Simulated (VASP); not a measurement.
# GeW (rocksalt type) (Fm-3m) in VASP: further runs

Runs on GeW (rocksalt type). Level: PBE. Tasks: single point.

Program: VASP 6.6.1. These are calculated values, not measurements. Logs are shortened: lines on timing, memory, paths and dates and some standing lists are left out, and cuts for length are marked.

## 1. The cell of the first run

It takes space group Fm-3m (No. 225, cubic). Conventional cell: a = 4.637 Å, b = 4.637 Å, c = 4.637 Å, α = 90.00°, β = 90.00°, γ = 90.00°. W (site symmetry m-3m) has 6 Ge at 2.32 Å within 3.1 Å. Within 3.1 Å of Ge (site symmetry m-3m) lie 6 W at 2.32 Å.

## 2. Single point, PBE

INCAR

```
  PREC = Accurate
  ENCUT = 500
  EDIFF = 1E-6
  ISMEAR = -1
  SIGMA = 0.08
  LREAL = False
  LASPH = True
  NELM = 120
  ALGO = Normal
  ISIF = 2
  LWAVE = False
  LCHARG = False
  GGA = PE
  NBANDS = 21
  GGA_COMPAT = False
```

KPOINTS

```
Automatic mesh
0
Gamma
  14 14 14
```

POSCAR

```
GeW
1.0
    0.0000000000      2.3183855359      2.3183855359
    2.3183855359      0.0000000000      2.3183855359
    2.3183855359      2.3183855359      0.0000000000
W Ge
1 1
Direct
    0.0000000000      0.0000000000      0.0000000000
    0.5000000000      0.5000000000      0.5000000000
```

Potentials or basis: VASP PAW PBE potentials, release 64 (W_sv, Ge_d).

Launch:

```bash
> cat potpaw_PBE.64/W_sv/POTCAR potpaw_PBE.64/Ge_d/POTCAR > POTCAR
> mpirun -np 1 vasp_std > vasp.out
```

OUTCAR:

```text
PREC = Accurate
   ENCUT = 500
   EDIFF = 1E-6
   ISMEAR = -1
   LREAL = False
   LASPH = True
   NELM = 120
   ISIF = 2
   GGA = PE

 ion  position               nearest neighbor table
   1  0.000  0.000  0.000-   2 2.32   2 2.32   2 2.32   2 2.32   2 2.32   2 2.32
   2  0.500  0.500  0.500-   1 2.32   1 2.32   1 2.32   1 2.32   1 2.32   1 2.32

  LATTYP: Found a face centered cubic cell.
 ALAT       =     4.6367710718

  Lattice vectors:

 A1 = (   0.0000000000,   2.3183855359,   2.3183855359)
 A2 = (   2.3183855359,   0.0000000000,   2.3183855359)
 A3 = (   2.3183855359,   2.3183855359,   0.0000000000)

Analysis of symmetry for initial positions (statically):
=====================================================================
 Subroutine PRICEL returns:
 Original cell was already a primitive cell.

 Routine SETGRP: Setting up the symmetry group for a
 face centered cubic supercell.

 Subroutine GETGRP returns: Found 48 space group operations
 (whereof 48 operations were pure point group operations)
 out of a pool of 48 trial point group operations.

The static configuration has the point symmetry O_h .

Analysis of symmetry for dynamics (positions and initial velocities):
=====================================================================
 Subroutine PRICEL returns:
 Original cell was already a primitive cell.

 Routine SETGRP: Setting up the symmetry group for a
 face centered cubic supercell.

 Subroutine GETGRP returns: Found 48 space group operations
 (whereof 48 operations were pure point group operations)
 out of a pool of 48 trial point group operations.

The dynamic configuration has the point symmetry O_h .

 Subroutine INISYM returns: Found 48 space group operations
 (whereof 48 operations are pure point group operations),
 and found     1 'primitive' translations

----------------------------------------------------------------------------------------

                                     Primitive cell

  volume of cell :      24.9222

  direct lattice vectors                    reciprocal lattice vectors
     0.000000000  2.318385536  2.318385536    -0.215667322  0.215667322  0.215667322
     2.318385536  0.000000000  2.318385536     0.215667322 -0.215667322  0.215667322
     2.318385536  2.318385536  0.000000000     0.215667322  0.215667322 -0.215667322

  length of vectors
     3.278692268  3.278692268  3.278692268     0.373546759  0.373546759  0.373546759

  position of ions in fractional coordinates (direct lattice)
     0.000000000  0.000000000  0.000000000
     0.500000000  0.500000000  0.500000000

  ion indices of the primitive-cell ions
   primitive index   ion index
                 1           1
                 2           2

----------------------------------------------------------------------------------------

 KPOINTS: Automatic mesh

Automatic generation of k-mesh.
 Grid dimensions read from file:
 generate k-points for:   14   14   14

 Generating k-lattice:

  Cartesian coordinates                     Fractional coordinates (reciprocal lattice)
    -0.015404809  0.015404809  0.015404809     0.071428571  0.000000000  0.000000000
     0.015404809 -0.015404809  0.015404809     0.000000000  0.071428571  0.000000000
     0.015404809  0.015404809 -0.015404809     0.000000000  0.000000000  0.071428571

  Length of vectors
     0.026681911  0.026681911  0.026681911

  Shift w.r.t. Gamma in fractional coordinates (k-lattice)
     0.000000000  0.000000000  0.000000000

 Subroutine IBZKPT returns following result:
 ===========================================

 Found    104 irreducible k-points:

 Following reciprocal coordinates:
            Coordinates               Weight
  0.000000  0.000000  0.000000      1.000000
  0.071429  0.000000  0.000000      8.000000
  0.142857  0.000000  0.000000      8.000000
  0.214286  0.000000  0.000000      8.000000
  0.285714  0.000000  0.000000      8.000000
  0.357143  0.000000  0.000000      8.000000
[... 16 lines left out ...]
  0.214286  0.142857  0.000000     24.000000
  0.285714  0.142857  0.000000     24.000000
 [... further k-points ...]
   k-points           NKPTS =    104   k-points in BZ     NKDIM =    104   number of bands    NBANDS=     21
   number of dos      NEDOS =    301   number of ions     NIONS =      2
   total plane-waves  NPLWV =  13824
   dimension x,y,z NGX =    24 NGY =   24 NGZ =   24
   dimension x,y,z NGXF=    48 NGYF=   48 NGZF=   48
   ions per type =               1   1
   NGX,Y,Z   is equivalent  to a cutoff of  12.17, 12.17, 12.17 a.u.
   NGXF,Y,Z  is equivalent  to a cutoff of  24.34, 24.34, 24.34 a.u.
 SYSTEM =  unknown system
   PREC   = accura    normal or accurate (medium, high low for compatibility)
   ISTART =      0    job   : 0-new  1-cont  2-samecut
   ICHARG =      2    charge: 1-file 2-atom 10-const
   ISPIN  =      1    spin polarized calculation?
   LNONCOLLINEAR =      F non collinear calculations
   LSORBIT =      F    spin-orbit coupling
   LASPH  =      T    aspherical Exc in radial PAW
   ENCUT  =  500.0 eV  36.75 Ry    6.06 a.u.   5.98  5.98  5.98*2*pi/ulx,y,z
   NELM   =    120;   NELMIN=  2; NELMDL= -5     # of ELM steps
   EDIFF  = 0.1E-05   stopping-criterion for ELM
   LREAL  =      F    real-space projection
   EDIFFG = 0.1E-04   stopping-criterion for IOM
   NSW    =      0    number of steps for IOM
   IBRION =     -1    ionic relax: 0-MD 1-quasi-New 2-CG
   NFREE  =      0    steps in history (QN), initial steepest desc. (CG)
   ISIF   =      2    stress and relaxation
   ISYM   =      2    0-nonsym 1-usesym 2-fastsym
   POTIM  = 0.5000    time-step for ionic-motion
   TEBEG  =    0.0;   TEEND  =   0.0 temperature during run
   PSTRESS=    0.0 pullay stress
   NELECT =      28.0000    total number of electrons
   NUPDOWN=      -1.0000    fix difference up-down
   EMIN   =  10.00;   EMAX   =-10.00  energy-range for DOS
   EFERMI =   0.00;   METHOD = LEGACY
   ISMEAR =    -1;   SIGMA  =   0.08  broadening in eV -4-tet -1-fermi 0-gaus
   EFERMI_NEDOS =   21; number of points for ismear=-14 and -15
   IALGO  =     38    algorithm
   IMIX   =      4    mixing-type and parameters
     AMIX     =   0.40;   BMIX     =  1.00
     AMIX_MAG =   1.60;   BMIX_MAG =  1.00
  volume/ion in A,a.u.               =      12.46        84.09
  Fermi-wavevector in a.u.,A,eV,Ry     =   1.701891  3.216108 39.408383  2.896434
  Thomas-Fermi vector in A             =   2.781761
   LORBIT       =      0    0 simple, 1 ext, 2 COOP (PROOUT), +10 PAW based schemes
   GGA     = PE    functional components
   LHFCALC =     F    Hartree Fock is set to
   AEXX    =    0.0000 exact exchange contribution
   IVDW    =     0    specifies the selected vdW correction
   LEPSILON=     F    determine dielectric tensor
   LRPA    =     F    only Hartree local field effects (RPA)
 non-spin polarized calculation
  energy-cutoff  :      500.00
  volume of cell :       24.92
 maximum number of plane-waves:       646
   NGX = 11   NGY = 11   NGZ = 11

 number of electron      27.9999988 magnetization

 Free energy of the ion-electron system (eV)
  ---------------------------------------------------
  ext. energy  EPLUGINS =         0.00000000
  ---------------------------------------------------
  free energy    TOTEN  =       -13.26701115 eV

  energy without entropy =      -13.23535656  energy(sigma->0) =      -13.25118385

 E-fermi :  13.8002     XC(G=0): -14.2381

 val. band max:       13.7949496009   @ k =  -0.2143   0.1429   0.0000
 cond. band min:      13.8022573924   @ k =  -0.3571   0.2857   0.0714
 fundamental gap:      0.0073077915
 Fermi energy:        13.8001828748

 k-point     1 :       0.0000    0.0000    0.0000
  band No.  band energies     occupation
      1     -60.4546      2.00000
      2     -24.8149      2.00000
      3     -24.8149      2.00000
      4     -24.8149      2.00000
      5     -11.5072      2.00000
      6     -11.5072      2.00000
[... 13 lines left out ...]
     20      25.9719      0.00000
     21      33.3017      0.00000

 k-point     2 :       0.0714    0.0000    0.0000
  band No.  band energies     occupation
      1     -60.4536      2.00000
      2     -24.8358      2.00000
      3     -24.8191      2.00000
      4     -24.8191      2.00000
      5     -11.4986      2.00000
      6     -11.4986      2.00000
[... 13 lines left out ...]
     20      26.4109      0.00000
     21      31.3193      0.00000

 k-point     3 :       0.1429    0.0000    0.0000
  band No.  band energies     occupation
      1     -60.4508      2.00000
      2     -24.8940      2.00000
      3     -24.8309      2.00000
      4     -24.8309      2.00000
      5     -11.4746      2.00000
      6     -11.4746      2.00000
[... 13 lines left out ...]
     20      27.0670      0.00000
     21      29.6705      0.00000

 k-point     4 :       0.2143    0.0000    0.0000
  band No.  band energies     occupation
      1     -60.4468      2.00000
      2     -24.9769      2.00000
      3     -24.8479      2.00000
      4     -24.8479      2.00000
      5     -11.4397      2.00000
      6     -11.4397      2.00000
[... 13 lines left out ...]
     20      26.3646      0.00000
     21      28.4786      0.00000

 k-point     5 :       0.2857    0.0000    0.0000
  band No.  band energies     occupation
      1     -60.4423      2.00000
      2     -25.0674      2.00000
      3     -24.8666      2.00000
      4     -24.8666      2.00000
      5     -11.4008      2.00000
      6     -11.4008      2.00000
[... 13 lines left out ...]
     20      26.6527      0.00000
     21      26.6528      0.00000
[... 382 lines left out ...]
     20      26.9808      0.00000
     21      29.8736      0.00000

 k-point    22 :       0.1429    0.1429    0.0000
  band No.  band energies     occupation
      1     -60.4496      2.00000
      2     -24.9033      2.00000
      3     -24.8422      2.00000
      4     -24.8422      2.00000
      5     -11.4997      2.00000
      6     -11.4423      2.00000
[... 13 lines left out ...]
     20      28.1913      0.00000
     21      29.3827      0.00000

 k-point    23 :       0.2143    0.1429    0.0000
  band No.  band energies     occupation
      1     -60.4467      2.00000
      2     -24.9558      2.00000
      3     -24.8571      2.00000
      4     -24.8569      2.00000
      5     -11.4881      2.00000
      6     -11.4167      2.00000
[... 13 lines left out ...]
     20      26.6905      0.00000
     21      28.4328      0.00000

 k-point    24 :       0.2857    0.1429    0.0000
  band No.  band energies     occupation
      1     -60.4428      2.00000
      2     -25.0252      2.00000
      3     -24.8766      2.00000
      4     -24.8747      2.00000
      5     -11.4625      2.00000
      6     -11.3906      2.00000
[... 13 lines left out ...]
     20      25.5418      0.00000
     21      27.3304      0.00000

 [... further k-points ...]

------------------------ aborting loop because EDIFF is reached ----------------------------------------

  FORCE on cell =-STRESS in cart. coord.  units (eV):
  Direction    XX          YY          ZZ          XY          YZ          ZX
  --------------------------------------------------------------------------------------
  -------------------------------------------------------------------------------------
  Total       17.3830306     17.3830306     17.3830306      0.0000000      0.0000000      0.0000000
  in kB     1117.5040478   1117.5040478   1117.5040478      0.0000000      0.0000000      0.0000000
  external PRESSURE =    1117.5040478 kB  Pullay stress =       0.0000000 kB

 VOLUME and BASIS-vectors are now :
 -----------------------------------------------------------------------------
  energy-cutoff  :      500.00
  volume of cell :       24.92
      direct lattice vectors                 reciprocal lattice vectors
     0.000000000  2.318385536  2.318385536    -0.215667322  0.215667322  0.215667322
     2.318385536  0.000000000  2.318385536     0.215667322 -0.215667322  0.215667322
     2.318385536  2.318385536  0.000000000     0.215667322  0.215667322 -0.215667322

 POSITION                                       TOTAL-FORCE (eV/Angst)
 -----------------------------------------------------------------------------------
      0.00000      0.00000      0.00000        -0.000000      0.000000      0.000000
      2.31839      2.31839      2.31839         0.000000     -0.000000     -0.000000
 -----------------------------------------------------------------------------------
    total drift:                                0.000000     -0.000000      0.000000

  FREE ENERGIE OF THE ION-ELECTRON SYSTEM (eV)
  ---------------------------------------------------
  free  energy   TOTEN  =       -13.2670111483 eV

  energy  without entropy=      -13.2353565567  energy(sigma->0) =      -13.25118385
```

Wall time 42 s (1 thread of Intel Xeon (Emerald Rapids), shared host); peak memory 0.18 GiB.

Results:

```
Free energy            : -13.2670 eV
Pressure               : 111.8 GPa
Band gap on the k mesh : zero (bands 14 and 15 overlap by 3.01 eV)
```

Caveat: the cell stands under pressure; spin-orbit coupling is left out, which moves the levels of the heavy elements.

[end of part 1 of 2]
